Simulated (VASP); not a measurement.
# SnO (P1) in VASP: a series of runs

Runs on SnO. Level: PBEsol+D3(BJ). Tasks: single point.

All numbers are computed with VASP 6.6.1; they aren't measurements. Logs are shortened: lines on timing, memory, paths and dates and some standing lists are left out, and cuts for length are marked.

### Step 1. The cell of the first run

The typed cell holds 4 atoms: a = 3.355 Å, b = 5.674 Å, c = 4.222 Å, α = 90.00°, β = 90.00°, γ = 90.00°.

### Step 2. Single point, PBEsol+D3(BJ) (atom 3 (O) moved by (-0.600, -0.600) A along [1 1 0] and z)

The input, INCAR:

```
ALGO = Normal
EDIFF = 1E-6
ENCUT = 600
GGA = PS
GGA_COMPAT = F
ISIF = 2
ISMEAR = 0
IVDW = 12
LASPH = T
LCHARG = F
LREAL = F
LWAVE = F
NBANDS = 28
NELM = 120
PREC = Accurate
SIGMA = 0.05
```

The input, KPOINTS:

```
k-points
0
Gamma
  8 6 6
```

The input, POSCAR:

```
SnO
1.0
    3.3550050000      0.0000000000      0.0000000000
    0.0000000000      5.6741040000      0.0000000000
    0.0000000000      0.0000000000      4.2219700000
Sn O
2 2
Direct
    0.0000000000      0.2319090000      0.5131440000
    0.5000000000      0.7680910000      0.0131440000
   -0.1264570600      0.8164780063      0.5947432474
    0.5000000000      0.1087500000      0.2368570000
```

Potentials or basis: VASP PAW PBE potentials, release 64 (Sn_d, O).

Run with:

```sh
cat potpaw_PBE.64/Sn_d/POTCAR potpaw_PBE.64/O/POTCAR > POTCAR
mpirun -np 1 vasp_std > vasp.out
```

OUTCAR:

```text
EDIFF = 1E-6
   ENCUT = 600
   GGA = PS
   ISIF = 2
   ISMEAR = 0
   IVDW = 12
   LASPH = T
   LREAL = F
   NELM = 120
   PREC = Accurate
 IVDW          = 12

 ion  position               nearest neighbor table
   1  0.000  0.232  0.513-   4 2.16   4 2.16   3 2.42
   2  0.500  0.768  0.013-   4 2.15   3 2.18   3 2.76   3 2.77
   3  0.874  0.816  0.595-   2 2.18   1 2.42   2 2.76   2 2.77
   4  0.500  0.109  0.237-   2 2.15   1 2.16   1 2.16

  LATTYP: Found a simple orthorhombic cell.
 ALAT       =     3.3550050000
 B/A-ratio  =     1.2584094510
 C/A-ratio  =     1.6912356315

  Lattice vectors:

 A1 = (  -3.3550050000,   0.0000000000,   0.0000000000)
 A2 = (   0.0000000000,   0.0000000000,   4.2219700000)
 A3 = (   0.0000000000,   5.6741040000,   0.0000000000)

Analysis of symmetry for initial positions (statically):
=====================================================================
 Subroutine PRICEL returns:
 Original cell was already a primitive cell.

 Routine SETGRP: Setting up the symmetry group for a
 simple orthorhombic supercell.

 Subroutine GETGRP returns: Found  1 space group operations
 (whereof  1 operations were pure point group operations)
 out of a pool of  8 trial point group operations.

The static configuration has the point symmetry C_1 .

Analysis of symmetry for dynamics (positions and initial velocities):
=====================================================================
 Subroutine PRICEL returns:
 Original cell was already a primitive cell.

 Routine SETGRP: Setting up the symmetry group for a
 simple orthorhombic supercell.

 Subroutine GETGRP returns: Found  1 space group operations
 (whereof  1 operations were pure point group operations)
 out of a pool of  8 trial point group operations.

The dynamic configuration has the point symmetry C_1 .

 Subroutine INISYM returns: Found  1 space group operations
 (whereof  1 operations are pure point group operations),
 and found     1 'primitive' translations

----------------------------------------------------------------------------------------

                                     Primitive cell

  volume of cell :      80.3722
[... 87 lines left out ...]
   ISPIN  =      1    spin polarized calculation?
   LNONCOLLINEAR =      F non collinear calculations
   LSORBIT =      F    spin-orbit coupling
   LASPH  =      T    aspherical Exc in radial PAW
   ENCUT  =  600.0 eV  44.10 Ry    6.64 a.u.   6.70 11.33  8.43*2*pi/ulx,y,z
   NELM   =    120;   NELMIN=  2; NELMDL= -5     # of ELM steps
   EDIFF  = 0.1E-05   stopping-criterion for ELM
   LREAL  =      F    real-space projection
   EDIFFG = 0.1E-04   stopping-criterion for IOM
   NSW    =      0    number of steps for IOM
   IBRION =     -1    ionic relax: 0-MD 1-quasi-New 2-CG
   NFREE  =      0    steps in history (QN), initial steepest desc. (CG)
   ISIF   =      2    stress and relaxation
   ISYM   =      2    0-nonsym 1-usesym 2-fastsym
   POTIM  = 0.5000    time-step for ionic-motion
   TEBEG  =    0.0;   TEEND  =   0.0 temperature during run
   PSTRESS=    0.0 pullay stress
   NELECT =      40.0000    total number of electrons
   NUPDOWN=      -1.0000    fix difference up-down
   EMIN   =  10.00;   EMAX   =-10.00  energy-range for DOS
   EFERMI =   0.00;   METHOD = LEGACY
   ISMEAR =     0;   SIGMA  =   0.05  broadening in eV -4-tet -1-fermi 0-gaus
   EFERMI_NEDOS =   21; number of points for ismear=-14 and -15
   IALGO  =     38    algorithm
   IMIX   =      4    mixing-type and parameters
     AMIX     =   0.40;   BMIX     =  1.00
     AMIX_MAG =   1.60;   BMIX_MAG =  1.00
  volume/ion in A,a.u.               =      20.09       135.59
  Fermi-wavevector in a.u.,A,eV,Ry     =   1.297357  2.451650 22.900458  1.683136
  Thomas-Fermi vector in A             =   2.428755
   LORBIT       =      0    0 simple, 1 ext, 2 COOP (PROOUT), +10 PAW based schemes
   GGA     = PS    functional components
   LHFCALC =     F    Hartree Fock is set to
   AEXX    =    0.0000 exact exchange contribution
   IVDW    =    12    specifies the selected vdW correction
   LEPSILON=     F    determine dielectric tensor
   LRPA    =     F    only Hartree local field effects (RPA)
 non-spin polarized calculation
 Gauss-broadening in eV      SIGMA  =   0.05
  energy-cutoff  :      600.00
  volume of cell :       80.37
 maximum number of plane-waves:      2719
   NGX = 13   NGY = 23   NGZ = 17

 number of electron      40.0000003 magnetization

 Free energy of the ion-electron system (eV)
  ---------------------------------------------------
  ext. energy  EPLUGINS =         0.00000000
  ---------------------------------------------------
  free energy    TOTEN  =       -22.64172498 eV

  energy without entropy =      -22.64172498  energy(sigma->0) =      -22.64172498

 E-fermi :   4.6966     XC(G=0):  -9.8504

 val. band max:        4.4879901957   @ k =  -0.3750   0.3333  -0.1667
 cond. band min:       5.5687827074   @ k =   0.5000   0.0000   0.0000
 fundamental gap:      1.0807925117
 Fermi energy:         4.6965865603

 k-point     1 :       0.0000    0.0000    0.0000
  band No.  band energies     occupation
      1     -16.4806      2.00000
      2     -16.2198      2.00000
      3     -16.2113      2.00000
      4     -16.1362      2.00000
      5     -16.1200      2.00000
      6     -16.1143      2.00000
[... 733 lines left out ...]
     27      13.7191      0.00000
     28      14.9297      0.00000

 [... further k-points ...]

------------------------ aborting loop because EDIFF is reached ----------------------------------------

 Edisp (eV)   -0.74826

 E8    (eV) :    -0.4946

  FORCE on cell =-STRESS in cart. coord.  units (eV):
  Direction    XX          YY          ZZ          XY          YZ          ZX
  --------------------------------------------------------------------------------------
  -------------------------------------------------------------------------------------
  Total      -2.59163    -3.62937    -5.27208    -1.59703    -1.78604     0.71517
  in kB     -51.66271   -72.34962  -105.09621   -31.83600   -35.60371    14.25651
  external pressure =      -76.37 kB  Pullay stress =        0.00 kB

 VOLUME and BASIS-vectors are now :
 -----------------------------------------------------------------------------
  energy-cutoff  :      600.00
  volume of cell :       80.37
      direct lattice vectors                 reciprocal lattice vectors
     3.355005000  0.000000000  0.000000000     0.298062149  0.000000000  0.000000000
     0.000000000  5.674104000  0.000000000     0.000000000  0.176239279  0.000000000
     0.000000000  0.000000000  4.221970000     0.000000000  0.000000000  0.236856254

 POSITION                                       TOTAL-FORCE (eV/Angst)
 -----------------------------------------------------------------------------------
      0.00000      1.31588      2.16648        -0.222978     -1.525238     -0.297483
      1.67750      4.35823      0.05549         0.228870     -0.285558     -0.566198
      2.93074      4.63278      2.51099         0.451560      1.071812      1.672078
      1.67750      0.61706      1.00000        -0.457452      0.738983     -0.808397
 -----------------------------------------------------------------------------------
    total drift:                                0.000063     -0.000384      0.000036

  FREE ENERGIE OF THE ION-ELECTRON SYSTEM (eV)
  ---------------------------------------------------
  free  energy   TOTEN  =       -23.3899893691 eV

  energy  without entropy=      -23.3899893691  energy(sigma->0) =      -23.38998937
```

OSZICAR:

```text
N       E                     dE             d eps       ncg     rms          rms(c)
DAV:   1     0.454138559050E+03    0.45414E+03   -0.21829E+04  8536   0.227E+03
DAV:   2     0.486463464618E+02   -0.40549E+03   -0.38900E+03  8552   0.572E+02
DAV:   3    -0.224724413473E+02   -0.71119E+02   -0.69305E+02  9364   0.194E+02
DAV:   4    -0.264802007037E+02   -0.40078E+01   -0.39838E+01  9540   0.488E+01
DAV:   5    -0.265791486001E+02   -0.98948E-01   -0.98930E-01  9032   0.835E+00    0.113E+01
DAV:   6    -0.230406132223E+02    0.35385E+01   -0.23997E+01 13268   0.517E+01    0.659E+00
DAV:   7    -0.227183101216E+02    0.32230E+00   -0.41202E+00  9436   0.109E+01    0.254E+00
DAV:   8    -0.226681083982E+02    0.50202E-01   -0.35594E-01  9672   0.402E+00    0.136E+00
DAV:   9    -0.226417235913E+02    0.26385E-01   -0.95587E-02 11576   0.277E+00    0.323E-01
DAV:  10    -0.226415467487E+02    0.17684E-03   -0.12618E-02  9524   0.875E-01    0.162E-01
DAV:  11    -0.226417988375E+02   -0.25209E-03   -0.27006E-03  9108   0.351E-01    0.850E-02
DAV:  12    -0.226417321302E+02    0.66707E-04   -0.96617E-04 11712   0.206E-01    0.242E-02
DAV:  13    -0.226417244167E+02    0.77135E-05   -0.94211E-05 11216   0.730E-02    0.676E-03
DAV:  14    -0.226417249788E+02   -0.56212E-06   -0.88638E-06  8112   0.219E-02
   1 F= -.23389989E+02 E0= -.23389989E+02  d E =-.543684E-11
```

Wall time 5.1 min (1 thread of Oxide Virtual Turin-like, shared host); peak memory 0.43 GiB.

What came out:

| Item | Value |
| --- | --- |
| Free energy | -23.3900 eV |
| Pressure | -7.6 GPa |
| Largest force | 2.037 eV/Å |
| Band gap on the k mesh | 1.08 eV (least direct gap 1.18 eV) |
| Dispersion energy per atom | -0.187 eV |

Forces on the atoms (eV/Å):
```
Sn  -0.223 -1.525 -0.297
Sn   0.229 -0.286 -0.566
O    0.452  1.072  1.672
O   -0.457  0.739 -0.808
```

Stress tensor (GPa, compression positive):
```
 -5.17  -3.18   1.43
 -3.18  -7.23  -3.56
  1.43  -3.56 -10.51
```

Levels at points of the mesh, in eV from the valence-band top:
| k point | band 16 | band 17 | band 18 | band 19 | band 20 | band 21 | band 22 | band 23 | band 24 | band 25 |
| --- | --- | --- | --- | --- | --- | --- | --- | --- | --- | --- |
| (0.00, 0.00, 0.00) | -3.26 | -3.12 | -2.24 | -1.08 | -0.39 | 2.82 | 3.62 | 5.83 | 6.23 | 7.67 |
| (0.50, 0.00, 0.00) | -2.99 | -2.20 | -1.96 | -1.12 | -0.33 | 1.08 | 2.39 | 4.05 | 4.96 | 5.92 |
| (0.00, 0.50, 0.00) | -3.38 | -3.20 | -1.89 | -1.31 | -0.27 | 2.43 | 4.09 | 4.52 | 5.66 | 7.16 |
| (0.50, 0.50, 0.00) | -2.81 | -2.38 | -1.82 | -0.80 | -0.03 | 1.16 | 1.25 | 4.50 | 5.52 | 6.30 |
| (0.00, 0.00, 0.50) | -3.17 | -2.64 | -1.57 | -1.02 | -0.08 | 2.28 | 2.80 | 4.62 | 4.91 | 7.16 |
| (0.50, 0.00, 0.50) | -3.58 | -2.98 | -1.91 | -1.43 | -1.15 | 2.34 | 2.59 | 3.88 | 5.26 | 5.83 |
| (0.00, 0.50, 0.50) | -3.07 | -2.05 | -1.30 | -0.84 | -0.57 | 1.45 | 2.25 | 5.26 | 6.37 | 7.18 |
| (0.50, 0.50, 0.50) | -3.76 | -3.29 | -2.18 | -0.75 | -0.28 | 2.26 | 2.79 | 3.21 | 4.64 | 5.98 |

Caveat: the cell differs from its parent crystal (atom 3 (O) moved by (-0.600, -0.600) A along [1 1 0] and z); the stress differs along the axes, from -11 to -5 GPa; the PAW data sets were made with another functional, which shifts forces and pressure a little; spin-orbit coupling is left out, which moves the levels of the heavy elements.

(Continued in part 2 of 2.)
